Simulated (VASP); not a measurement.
# CaF2 (Fm-3m) in VASP: a series of runs

Runs on CaF2. Level: PBEsol. Tasks: single point.

All numbers are computed with VASP 6.6.1; they aren't measurements. Logs are shortened: lines on timing, memory, paths and dates and some standing lists are left out, and cuts for length are marked.

## Step 1: The cell of the first run

The structure is cubic, space group Fm-3m (No. 225). Conventional cell: a = 5.384 Å, b = 5.384 Å, c = 5.384 Å, α = 90.00°, β = 90.00°, γ = 90.00°. Ca (site symmetry m-3m) has 8 F at 2.33 Å within 3.1 Å. F (site symmetry -43m) has 4 Ca at 2.33 Å and 6 F at 2.69 Å within 3.1 Å.

## Step 2: Single point, PBEsol (13.01 Å³/atom)

Input file INCAR:

```
SYSTEM = CaF2
PREC = Accurate
ENCUT = 600
EDIFF = 1E-6
ISMEAR = 0
SIGMA = 0.05
LREAL = .FALSE.
LASPH = .TRUE.
NELM = 120
ALGO = Normal
ISIF = 2
LWAVE = .FALSE.
LCHARG = .FALSE.
GGA = PS
NBANDS = 19
GGA_COMPAT = .FALSE.
```

Input file KPOINTS:

```
regular mesh
0
G
  8 8 8
  0 0 0
```

Input file POSCAR:

```
CaF2
1.0
    0.0000000000      2.6920317490      2.6920317490
    2.6920317490      0.0000000000      2.6920317490
    2.6920317490      2.6920317490      0.0000000000
Ca F
1 2
Direct
    0.0000000000      0.0000000000      0.0000000000
    0.2500000000      0.2500000000      0.2500000000
    0.7500000000      0.7500000000      0.7500000000
```

Potentials or basis: VASP PAW PBE potentials, release 64 (Ca_sv, F).

Command:

```
> cat potpaw_PBE.64/Ca_sv/POTCAR potpaw_PBE.64/F/POTCAR > POTCAR
> mpirun -np 1 vasp_std > vasp.out
```

OUTCAR:

```text
SYSTEM = CaF2
   PREC = Accurate
   ENCUT = 600
   EDIFF = 1E-6
   ISMEAR = 0
   LREAL = .FALSE.
   LASPH = .TRUE.
   NELM = 120
   ISIF = 2
   GGA = PS

 ion  position               nearest neighbor table
   1  0.000  0.000  0.000-   3 2.33   3 2.33   3 2.33   2 2.33   3 2.33   2 2.33   2 2.33   2 2.33

   2  0.250  0.250  0.250-   1 2.33   1 2.33   1 2.33   1 2.33
   3  0.750  0.750  0.750-   1 2.33   1 2.33   1 2.33   1 2.33

  LATTYP: Found a face centered cubic cell.
 ALAT       =     5.3840634980

  Lattice vectors:

 A1 = (   0.0000000000,   2.6920317490,   2.6920317490)
 A2 = (   2.6920317490,   0.0000000000,   2.6920317490)
 A3 = (   2.6920317490,   2.6920317490,   0.0000000000)

Analysis of symmetry for initial positions (statically):
=====================================================================
 Subroutine PRICEL returns:
 Original cell was already a primitive cell.

 Routine SETGRP: Setting up the symmetry group for a
 face centered cubic supercell.

 Subroutine GETGRP returns: Found 48 space group operations
 (whereof 48 operations were pure point group operations)
 out of a pool of 48 trial point group operations.

The static configuration has the point symmetry O_h .

Analysis of symmetry for dynamics (positions and initial velocities):
=====================================================================
 Subroutine PRICEL returns:
 Original cell was already a primitive cell.

 Routine SETGRP: Setting up the symmetry group for a
 face centered cubic supercell.

 Subroutine GETGRP returns: Found 48 space group operations
 (whereof 48 operations were pure point group operations)
 out of a pool of 48 trial point group operations.

The dynamic configuration has the point symmetry O_h .

 Subroutine INISYM returns: Found 48 space group operations
 (whereof 48 operations are pure point group operations),
 and found     1 'primitive' translations

----------------------------------------------------------------------------------------

                                     Primitive cell

  volume of cell :      39.0185

  direct lattice vectors                    reciprocal lattice vectors
     0.000000000  2.692031749  2.692031749    -0.185733322  0.185733322  0.185733322
     2.692031749  0.000000000  2.692031749     0.185733322 -0.185733322  0.185733322
     2.692031749  2.692031749  0.000000000     0.185733322  0.185733322 -0.185733322

  length of vectors
     3.807107810  3.807107810  3.807107810     0.321699551  0.321699551  0.321699551

  position of ions in fractional coordinates (direct lattice)
     0.000000000  0.000000000  0.000000000
     0.250000000  0.250000000  0.250000000
     0.750000000  0.750000000  0.750000000

  ion indices of the primitive-cell ions
   primitive index   ion index
                 1           1
                 2           2
                 3           3

----------------------------------------------------------------------------------------

 KPOINTS: regular mesh

Automatic generation of k-mesh.
 Grid dimensions read from file:
 generate k-points for:    8    8    8

 Generating k-lattice:

  Cartesian coordinates                     Fractional coordinates (reciprocal lattice)
    -0.023216665  0.023216665  0.023216665     0.125000000  0.000000000  0.000000000
     0.023216665 -0.023216665  0.023216665     0.000000000  0.125000000  0.000000000
     0.023216665  0.023216665 -0.023216665     0.000000000  0.000000000  0.125000000

  Length of vectors
     0.040212444  0.040212444  0.040212444

  Shift w.r.t. Gamma in fractional coordinates (k-lattice)
     0.000000000  0.000000000  0.000000000

 Subroutine IBZKPT returns following result:
 ===========================================

 Found     29 irreducible k-points:

 Following reciprocal coordinates:
            Coordinates               Weight
  0.000000  0.000000  0.000000      1.000000
  0.125000  0.000000  0.000000      8.000000
  0.250000  0.000000  0.000000      8.000000
  0.375000  0.000000  0.000000      8.000000
  0.500000  0.000000  0.000000      4.000000
  0.125000  0.125000  0.000000      6.000000
[... 16 lines left out ...]
  0.500000  0.250000  0.125000     48.000000
 -0.375000  0.250000  0.125000     24.000000
 [... further k-points ...]
   k-points           NKPTS =     29   k-points in BZ     NKDIM =     29   number of bands    NBANDS=     19
   number of dos      NEDOS =    301   number of ions     NIONS =      3
   total plane-waves  NPLWV =  27000
   dimension x,y,z NGX =    30 NGY =   30 NGZ =   30
   dimension x,y,z NGXF=    60 NGYF=   60 NGZF=   60
   ions per type =               1   2
   NGX,Y,Z   is equivalent  to a cutoff of  13.10, 13.10, 13.10 a.u.
   NGXF,Y,Z  is equivalent  to a cutoff of  26.20, 26.20, 26.20 a.u.
 SYSTEM =  CaF2
   PREC   = accura    normal or accurate (medium, high low for compatibility)
   ISTART =      0    job   : 0-new  1-cont  2-samecut
   ICHARG =      2    charge: 1-file 2-atom 10-const
   ISPIN  =      1    spin polarized calculation?
   LNONCOLLINEAR =      F non collinear calculations
   LSORBIT =      F    spin-orbit coupling
   LASPH  =      T    aspherical Exc in radial PAW
   ENCUT  =  600.0 eV  44.10 Ry    6.64 a.u.   7.60  7.60  7.60*2*pi/ulx,y,z
   NELM   =    120;   NELMIN=  2; NELMDL= -5     # of ELM steps
   EDIFF  = 0.1E-05   stopping-criterion for ELM
   LREAL  =      F    real-space projection
   EDIFFG = 0.1E-04   stopping-criterion for IOM
   NSW    =      0    number of steps for IOM
   IBRION =     -1    ionic relax: 0-MD 1-quasi-New 2-CG
   NFREE  =      0    steps in history (QN), initial steepest desc. (CG)
   ISIF   =      2    stress and relaxation
   ISYM   =      2    0-nonsym 1-usesym 2-fastsym
   POTIM  = 0.5000    time-step for ionic-motion
   TEBEG  =    0.0;   TEEND  =   0.0 temperature during run
   PSTRESS=    0.0 pullay stress
   NELECT =      24.0000    total number of electrons
   NUPDOWN=      -1.0000    fix difference up-down
   EMIN   =  10.00;   EMAX   =-10.00  energy-range for DOS
   EFERMI =   0.00;   METHOD = LEGACY
   ISMEAR =     0;   SIGMA  =   0.05  broadening in eV -4-tet -1-fermi 0-gaus
   EFERMI_NEDOS =   21; number of points for ismear=-14 and -15
   IALGO  =     38    algorithm
   IMIX   =      4    mixing-type and parameters
     AMIX     =   0.40;   BMIX     =  1.00
     AMIX_MAG =   1.60;   BMIX_MAG =  1.00
  volume/ion in A,a.u.               =      13.01        87.77
  Fermi-wavevector in a.u.,A,eV,Ry     =   1.392264  2.630998 26.373537  1.938400
  Thomas-Fermi vector in A             =   2.516024
   LORBIT       =      0    0 simple, 1 ext, 2 COOP (PROOUT), +10 PAW based schemes
   GGA     = PS    functional components
   LHFCALC =     F    Hartree Fock is set to
   AEXX    =    0.0000 exact exchange contribution
   IVDW    =     0    specifies the selected vdW correction
   LEPSILON=     F    determine dielectric tensor
   LRPA    =     F    only Hartree local field effects (RPA)
 non-spin polarized calculation
 Gauss-broadening in eV      SIGMA  =   0.05
  energy-cutoff  :      600.00
  volume of cell :       39.02
 maximum number of plane-waves:      1316
   NGX = 15   NGY = 15   NGZ = 15

 number of electron      23.9999983 magnetization

 Free energy of the ion-electron system (eV)
  ---------------------------------------------------
  ext. energy  EPLUGINS =         0.00000000
  ---------------------------------------------------
  free energy    TOTEN  =       -17.89647882 eV

  energy without entropy =      -17.89647882  energy(sigma->0) =      -17.89647882

 E-fermi :  -0.6046     XC(G=0): -10.1223

 val. band max:       -0.8512935609   @ k =   0.5000   0.5000   0.0000
 cond. band min:       6.4928908067   @ k =   0.0000   0.0000   0.0000
 fundamental gap:      7.3441843676
 Fermi energy:        -0.6045764954

 k-point     1 :       0.0000    0.0000    0.0000
  band No.  band energies     occupation
      1     -36.4581      2.00000
      2     -20.7823      2.00000
      3     -19.9243      2.00000
      4     -17.4823      2.00000
      5     -17.4823      2.00000
      6     -17.4823      2.00000
[... 11 lines left out ...]
     18      10.7171      0.00000
     19      16.2580      0.00000

 k-point     2 :       0.1250    0.0000    0.0000
  band No.  band energies     occupation
      1     -36.4516      2.00000
      2     -20.8273      2.00000
      3     -19.9693      2.00000
      4     -17.4901      2.00000
      5     -17.4901      2.00000
      6     -17.4069      2.00000
[... 11 lines left out ...]
     18      10.6711      0.00000
     19      15.5461      0.00000

 k-point     3 :       0.2500    0.0000    0.0000
  band No.  band energies     occupation
      1     -36.4359      2.00000
      2     -20.9040      2.00000
      3     -20.1143      2.00000
      4     -17.5087      2.00000
      5     -17.5087      2.00000
      6     -17.2155      2.00000
[... 11 lines left out ...]
     18      10.5607      0.00000
     19      14.2838      0.00000

 k-point     4 :       0.3750    0.0000    0.0000
  band No.  band energies     occupation
      1     -36.4201      2.00000
      2     -20.9346      2.00000
      3     -20.3065      2.00000
      4     -17.5272      2.00000
      5     -17.5272      2.00000
      6     -17.0160      2.00000
[... 407 lines left out ...]
     18      10.6670      0.00000
     19      14.8240      0.00000

 k-point    23 :       0.5000    0.2500    0.1250
  band No.  band energies     occupation
      1     -36.4115      2.00000
      2     -20.9249      2.00000
      3     -20.4448      2.00000
      4     -17.5573      2.00000
      5     -17.3639      2.00000
      6     -17.0511      2.00000
[... 11 lines left out ...]
     18      11.2876      0.00000
     19      14.1955      0.00000

 k-point    24 :      -0.3750    0.2500    0.1250
  band No.  band energies     occupation
      1     -36.4062      2.00000
      2     -20.8529      2.00000
      3     -20.5997      2.00000
      4     -17.5665      2.00000
      5     -17.3115      2.00000
      6     -17.0284      2.00000
[... 11 lines left out ...]
     18      11.8473      0.00000
     19      13.7198      0.00000

 [... further k-points ...]

------------------------ aborting loop because EDIFF is reached ----------------------------------------

  FORCE on cell =-STRESS in cart. coord.  units (eV):
  Direction    XX          YY          ZZ          XY          YZ          ZX
  --------------------------------------------------------------------------------------
  -------------------------------------------------------------------------------------
  Total        0.5291447      0.5291447      0.5291447      0.0000000      0.0000000      0.0000000
  in kB       21.7277372     21.7277372     21.7277372      0.0000000      0.0000000      0.0000000
  external PRESSURE =      21.7277372 kB  Pullay stress =       0.0000000 kB

 VOLUME and BASIS-vectors are now :
 -----------------------------------------------------------------------------
  energy-cutoff  :      600.00
  volume of cell :       39.02
      direct lattice vectors                 reciprocal lattice vectors
     0.000000000  2.692031749  2.692031749    -0.185733322  0.185733322  0.185733322
     2.692031749  0.000000000  2.692031749     0.185733322 -0.185733322  0.185733322
     2.692031749  2.692031749  0.000000000     0.185733322  0.185733322 -0.185733322

 POSITION                                       TOTAL-FORCE (eV/Angst)
 -----------------------------------------------------------------------------------
      0.00000      0.00000      0.00000        -0.000000     -0.000000     -0.000000
      1.34602      1.34602      1.34602        -0.000000     -0.000000      0.000000
      4.03805      4.03805      4.03805         0.000000      0.000000     -0.000000
 -----------------------------------------------------------------------------------
    total drift:                                0.000000     -0.000000      0.000000

  FREE ENERGIE OF THE ION-ELECTRON SYSTEM (eV)
  ---------------------------------------------------
  free  energy   TOTEN  =       -17.8964788164 eV

  energy  without entropy=      -17.8964788164  energy(sigma->0) =      -17.89647882
```

Run time: 16 s. Hardware: 1 thread of Intel Xeon Platinum 8488C (Sapphire Rapids), shared host; peak memory 0.18 GiB.

What came out:

```yaml
Free_energy: -17.8965 eV
Pressure: 2.2 GPa
Band_gap_on_the_k_mesh: 7.34 eV (least direct gap 7.61 eV)
```

Caveat: the PAW data sets were made with another functional, which shifts forces and pressure a little. A k mesh can miss the band edges.

## Step 3: Single point, PBEsol (12.74 Å³/atom)

This run uses another cell than the first one, of 12.74 Å³/atom.

Input file INCAR:

```
SYSTEM = CaF2
PREC     = Accurate       ! precision mode
ENCUT    = 600            ! plane-wave cutoff, eV
EDIFF    = 1E-6           ! SCF threshold, eV
ISMEAR   = 0              ! smearing method
SIGMA    = 0.05           ! smearing width, eV
LREAL    = .False.        ! projectors in reciprocal space
LASPH    = .True.         ! aspherical terms in the spheres
NELM     = 120            ! most SCF steps
ALGO     = Normal         ! electronic algorithm
ISIF     = 2              ! what is computed and relaxed
LWAVE    = .False.        ! write WAVECAR
LCHARG   = .False.        ! write CHGCAR
GGA      = PS             ! functional
NBANDS   = 19             ! bands
GGA_COMPAT= .False.
```

Input file KPOINTS:

```
regular mesh
0
Gamma
  8 8 8
  0 0 0
```

Input file POSCAR:

```
CaF2
1.0
    0.0000000000      2.6735925967      2.6735925967
    2.6735925967      0.0000000000      2.6735925967
    2.6735925967      2.6735925967      0.0000000000
Ca F
1 2
Direct
    0.0000000000      0.0000000000      0.0000000000
    0.2500000000      0.2500000000      0.2500000000
    0.7500000000      0.7500000000      0.7500000000
```

Potentials or basis: VASP PAW PBE potentials, release 64 (Ca_sv, F).

Command:

```
> cat potpaw_PBE.64/Ca_sv/POTCAR potpaw_PBE.64/F/POTCAR > POTCAR
> mpirun -np 1 vasp_std > vasp.out
```

Run time: 16 s. Hardware: 1 thread of Intel Xeon Platinum 8488C (Sapphire Rapids), shared host; peak memory 0.18 GiB.

Results (log left out):

- Free energy: -17.8786 eV
- Pressure: 4.3 GPa
- Band gap on the k mesh: 7.47 eV (least direct gap 7.74 eV)

Levels at points of the mesh, in eV from the valence-band top:
| k point | band 9 | band 10 | band 11 | band 12 | band 13 | band 14 | band 15 | band 16 |
| --- | --- | --- | --- | --- | --- | --- | --- | --- |
| (0.00, 0.00, 0.00) | -2.36 | -0.27 | -0.27 | -0.27 | 7.47 | 9.36 | 9.36 | 11.74 |
| (0.50, 0.00, 0.00) | -1.39 | -1.34 | -0.89 | -0.89 | 9.62 | 9.62 | 10.12 | 10.85 |
| (0.50, 0.50, 0.00) | -1.75 | -0.41 | -0.41 | 0.00 | 8.18 | 9.84 | 10.41 | 11.29 |

Caveat: the cell stands under pressure; the PAW data sets were made with another functional, which shifts forces and pressure a little. A k mesh can miss the band edges.
